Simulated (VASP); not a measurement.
# MoS2 in VASP: single point with PBEsol

Aim: the single point of MoS2 with PBEsol.

All numbers are computed with VASP 6.6.1; they aren't measurements. Logs are shortened: lines on timing, memory, paths and dates and some standing lists are left out, and cuts for length are marked.

### Step 1. The cell of the first run

The cell holds a slab with vacuum, 12 atoms: a = 3.227 Å, b = 3.227 Å, c = 36.027 Å, α = 90.00°, β = 90.00°, γ = 120.00°.

### Step 2. Single point, PBEsol

The input, INCAR:

```
SYSTEM = MoS2
PREC = Accurate
ENCUT = 400
EDIFF = 1E-6
ISMEAR = -1
SIGMA = 0.1
LREAL = .False.
LASPH = .True.
NELM = 120
ALGO = Normal
ISIF = 2
LWAVE = .False.
LCHARG = .False.
LDIPOL = .True.
IDIPOL = 3
DIPOL = 0.5 0.5 0.500
GGA = PS
NBANDS = 64
GGA_COMPAT = .False.
NELMDL = -8
```

The input, KPOINTS:

```
Automatic mesh
0
Gamma
  6 6 1
  0 0 0
```

The input, POSCAR:

```
MoS2
1.0
    3.2274650000      0.0000000000      0.0000000000
   -1.6137325000      2.7950666798      0.0000000000
    0.0000000000      0.0000000000     36.0265034122
Mo S
4 8
Direct
    0.0000000000      0.0000000000      0.2371737859
    0.0000000000      0.0000000000      0.4123912620
    0.0000000000      0.0000000000      0.5876087380
    0.0000000000      0.0000000000      0.7628262141
    0.3333330000      0.6666670000      0.1943013986
    0.6666670000      0.3333330000      0.2800461731
    0.3333330000      0.6666670000      0.3695188747
    0.6666670000      0.3333330000      0.4552636492
    0.3333330000      0.6666670000      0.5447363508
    0.6666670000      0.3333330000      0.6304811253
    0.3333330000      0.6666670000      0.7199538269
    0.6666670000      0.3333330000      0.8056986014
```

Potentials or basis: VASP PAW PBE potentials, release 64 (Mo_sv, S).

The run is started by

```bash
cat potpaw_PBE.64/Mo_sv/POTCAR potpaw_PBE.64/S/POTCAR > POTCAR
mpirun -np 1 vasp_std > vasp.out
```

OUTCAR:

```text
SYSTEM = MoS2
   PREC = Accurate
   ENCUT = 400
   EDIFF = 1E-6
   ISMEAR = -1
   LREAL = .False.
   LASPH = .True.
   NELM = 120
   ISIF = 2
   GGA = PS
   NELMDL = -8

 ion  position               nearest neighbor table
   1  0.000  0.000  0.237-   6 2.42   5 2.42   6 2.42   6 2.42   5 2.42   5 2.42
   2  0.000  0.000  0.412-   8 2.42   7 2.42   8 2.42   8 2.42   7 2.42   7 2.42
   3  0.000  0.000  0.588-   9 2.42  10 2.42   9 2.42   9 2.42  10 2.42  10 2.42
   4  0.000  0.000  0.763-  11 2.42  12 2.42  11 2.42  11 2.42  12 2.42  12 2.42
   5  0.333  0.667  0.194-   1 2.42   1 2.42   1 2.42
   6  0.667  0.333  0.280-   1 2.42   1 2.42   1 2.42
   7  0.333  0.667  0.370-   2 2.42   2 2.42   2 2.42
   8  0.667  0.333  0.455-   2 2.42   2 2.42   2 2.42
   9  0.333  0.667  0.545-   3 2.42   3 2.42   3 2.42
  10  0.667  0.333  0.630-   3 2.42   3 2.42   3 2.42
  11  0.333  0.667  0.720-   4 2.42   4 2.42   4 2.42
  12  0.667  0.333  0.806-   4 2.42   4 2.42   4 2.42

  LATTYP: Found a hexagonal cell.
 ALAT       =     3.2274650000
 C/A-ratio  =    11.1624768703

  Lattice vectors:

 A1 = (   3.2274650000,   0.0000000000,   0.0000000000)
 A2 = (  -1.6137325000,   2.7950666798,   0.0000000000)
 A3 = (   0.0000000000,   0.0000000000,  36.0265034122)

Analysis of symmetry for initial positions (statically):
=====================================================================
 Subroutine PRICEL returns:
 Original cell was already a primitive cell.

 Routine SETGRP: Setting up the symmetry group for a
 hexagonal supercell.

 Subroutine GETGRP returns: Found 12 space group operations
 (whereof 12 operations were pure point group operations)
 out of a pool of 24 trial point group operations.

The static configuration has the point symmetry D_3d.

Analysis of symmetry for dynamics (positions and initial velocities):
=====================================================================
 Subroutine PRICEL returns:
 Original cell was already a primitive cell.

 Routine SETGRP: Setting up the symmetry group for a
 hexagonal supercell.

 Subroutine GETGRP returns: Found 12 space group operations
 (whereof 12 operations were pure point group operations)
 out of a pool of 24 trial point group operations.

The dynamic configuration has the point symmetry D_3d.

 Subroutine INISYM returns: Found 12 space group operations
 (whereof 12 operations are pure point group operations),
 and found     1 'primitive' translations

[... 116 lines left out ...]
     AMIX_MAG =   1.60;   BMIX_MAG =  1.00
  volume/ion in A,a.u.               =      27.08       182.76
  Fermi-wavevector in a.u.,A,eV,Ry     =   1.119766  2.116051 17.060022  1.253876
  Thomas-Fermi vector in A             =   2.256408
   LORBIT       =      0    0 simple, 1 ext, 2 COOP (PROOUT), +10 PAW based schemes
   GGA     = PS    functional components
   LHFCALC =     F    Hartree Fock is set to
   AEXX    =    0.0000 exact exchange contribution
   IVDW    =     0    specifies the selected vdW correction
   LEPSILON=     F    determine dielectric tensor
   LRPA    =     F    only Hartree local field effects (RPA)
 non-spin polarized calculation
  energy-cutoff  :      400.00
  volume of cell :      324.99
 maximum number of plane-waves:      5945
 NGX is ok and might be reduce to    24

 dipolmoment           0.000000      0.000000     -0.000000 electrons x Angstroem

 number of electron     104.0000010 magnetization

 dipolmoment           0.000000      0.000000      0.000000 electrons x Angstroem

 Free energy of the ion-electron system (eV)
  ---------------------------------------------------
  ext. energy  EPLUGINS =         0.00000000
  ---------------------------------------------------
  free energy    TOTEN  =       -90.37307764 eV

  energy without entropy =      -90.26889250  energy(sigma->0) =      -90.32098507

 E-fermi :   3.1423     XC(G=0):  -7.6846

 val. band max:        3.0899993745   @ k =   0.0000   0.0000   0.0000
 cond. band min:       3.2819121640   @ k =   0.1667   0.1667   0.0000
 fundamental gap:      0.1919127895
 Fermi energy:         3.1422605140

 k-point     1 :       0.0000    0.0000    0.0000
  band No.  band energies     occupation
      1     -58.4692      2.00000
      2     -58.4692      2.00000
      3     -58.4577      2.00000
      4     -58.4577      2.00000
      5     -32.5300      2.00000
      6     -32.5297      2.00000
[... 458 lines left out ...]
     63       6.3651      0.00000
     64       6.3652      0.00000

------------------------ aborting loop because EDIFF is reached ----------------------------------------

 vacuum level on the upper side and lower side of the slab       (xc-potential included)        -0.199        -0.199

  FORCE on cell =-STRESS in cart. coord.  units (eV):
  Direction    XX          YY          ZZ          XY          YZ          ZX
  --------------------------------------------------------------------------------------
  -------------------------------------------------------------------------------------
  Total       -6.9655943     -6.9655943     -1.3546327     -0.0000000      0.0000000     -0.0000000
  in kB      -34.3394183    -34.3394183     -6.6781520     -0.0000000      0.0000000     -0.0000000
  external PRESSURE =     -25.1189962 kB  Pullay stress =       0.0000000 kB

 VOLUME and BASIS-vectors are now :
 -----------------------------------------------------------------------------
  energy-cutoff  :      400.00
  volume of cell :      324.99
      direct lattice vectors                 reciprocal lattice vectors
     3.227465000  0.000000000  0.000000000     0.309840695  0.178886609  0.000000000
    -1.613732500  2.795066680  0.000000000     0.000000000  0.357773218  0.000000000
     0.000000000  0.000000000 36.026503412     0.000000000  0.000000000  0.027757343

 POSITION                                       TOTAL-FORCE (eV/Angst)
 -----------------------------------------------------------------------------------
      0.00000      0.00000      8.54454        -0.000000     -0.000000      0.045503
      0.00000      0.00000     14.85702        -0.000000      0.000000      0.002294
      0.00000      0.00000     21.16949        -0.000000      0.000000     -0.002294
      0.00000      0.00000     27.48196        -0.000000      0.000000     -0.045503
     -0.00000      1.86338      7.00000        -0.000000     -0.000000      0.005227
      1.61373      0.93169     10.08908         0.000000     -0.000000     -0.003787
     -0.00000      1.86338     13.31247         0.000000     -0.000000     -0.001543
      1.61373      0.93169     16.40156        -0.000000      0.000000      0.000326
     -0.00000      1.86338     19.62495         0.000000     -0.000000     -0.000326
      1.61373      0.93169     22.71403        -0.000000      0.000000      0.001543
     -0.00000      1.86338     25.93742        -0.000000      0.000000      0.003787
      1.61373      0.93169     29.02650         0.000000      0.000000     -0.005227
 -----------------------------------------------------------------------------------
    total drift:                               -0.000000     -0.000000      0.000000

  FREE ENERGIE OF THE ION-ELECTRON SYSTEM (eV)
  ---------------------------------------------------
  free  energy   TOTEN  =       -90.3730776409 eV

  energy  without entropy=      -90.2688924973  energy(sigma->0) =      -90.32098507

 vacuum level on the upper side and lower side of the slab         8.242         8.242
```

Run time: 6.4 min. Hardware: 1 thread of Intel Xeon 8481C, shared host; peak memory 0.37 GiB.

What came out:

| Property | Result |
| --- | --- |
| Free energy | -90.3731 eV |
| Largest force | 0.046 eV/Å |
| Band gap on the k mesh | zero (bands 52 and 53 overlap by 0.85 eV) |

Forces in eV/Å, atoms in the order of the input:
```
Mo   0.000  0.000  0.046
Mo   0.000  0.000  0.002
Mo   0.000  0.000 -0.002
Mo   0.000  0.000 -0.046
S    0.000  0.000  0.005
S    0.000  0.000 -0.004
S    0.000  0.000 -0.002
S    0.000  0.000  0.000
S    0.000  0.000  0.000
S    0.000  0.000  0.002
S    0.000  0.000  0.004
S    0.000  0.000 -0.005
```

Levels at points of the mesh, in eV from the Fermi level:
| k point | band 49 | band 50 | band 51 | band 52 | band 53 | band 54 | band 55 | band 56 |
| --- | --- | --- | --- | --- | --- | --- | --- | --- |
| (0.00, 0.00, 0.00) | -0.87 | -0.55 | -0.25 | -0.25 | -0.25 | -0.23 | -0.23 | -0.21 |
| (0.50, 0.00, 0.00) | -1.64 | -1.59 | -1.54 | -1.51 | 1.02 | 1.02 | 1.03 | 1.03 |

Caveat: the k points lie up to 0.37 Å⁻¹ apart, too coarse for converged energies and pressures of a metal; the PAW data sets were made with another functional, which shifts forces and pressure a little.

The gap in the log of VASP goes by the Fermi energy; the results here count the filled bands.